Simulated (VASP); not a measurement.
Set up this calculation in VASP 6.6.1, as the native input.

| Quantity | Value |
| --- | --- |
| Task | single point |
| Functional | PBEsol |
| Potentials or basis | VASP PAW PBE potentials, release 64 (Ra_sv, Ge_d) |
| Cutoff | 500 eV |
| k mesh | 4 × 4 × 4 |
| Occupations | gaussian, width 0.05 eV |
| Spin | no spin polarisation |
| Dipole correction | no |
| Further INCAR settings | ALGO = Normal; EDIFF = 1e-06; NBANDS = 19 |

The structure of RaGe lies in POSCAR:

```
RaGe
1.0
    4.4866567706      0.0000000000      0.0000000000
    0.0000000000      4.4866567706      0.0000000000
    0.0000000000      0.0000000000      4.4866567706
Ra Ge
1 1
Direct
    0.0000000000      0.0000000000      0.0000000000
    0.5000000000      0.5000000000      0.5000000000
```

These files were run (other wordings do the same):

INCAR

```
SYSTEM = RaGe
PREC     = Accurate       ! precision mode
ENCUT    = 500            ! plane-wave cutoff, eV
EDIFF    = 1E-6           ! SCF threshold, eV
ISMEAR   = 0              ! smearing method
SIGMA    = 0.05           ! smearing width, eV
LREAL    = .FALSE.        ! projectors in reciprocal space
LASPH    = .TRUE.         ! aspherical terms in the spheres
NELM     = 120            ! most SCF steps
ALGO     = Normal         ! electronic algorithm
ISIF     = 2              ! what is computed and relaxed
LWAVE    = .FALSE.        ! write WAVECAR
LCHARG   = .FALSE.        ! write CHGCAR
GGA      = PS             ! functional
NBANDS   = 19             ! bands
GGA_COMPAT= .FALSE.
```

KPOINTS

```
Automatic mesh
0
G
  4 4 4
  0 0 0
```

Potentials or basis: VASP PAW PBE potentials, release 64 (Ra_sv, Ge_d).

Run with:

```bash
$ cat potpaw_PBE.64/Ra_sv/POTCAR potpaw_PBE.64/Ge_d/POTCAR > POTCAR
$ mpirun -np 1 vasp_std > vasp.out
```

It gave:

| Item | Value |
| --- | --- |
| Pressure | -5.1 GPa |
| Band gap on the k mesh | zero (bands 12 and 13 overlap by 2.50 eV) |

Caveat: the cell stands under tension; the PAW data sets were made with another functional, which shifts forces and pressure a little; spin-orbit coupling is left out, which moves the levels of the heavy elements.

It took 12 s on 1 thread of AMD EPYC 9R45 96-Core Processor (Zen 5), with other jobs on the host, peak memory 0.18 GiB.
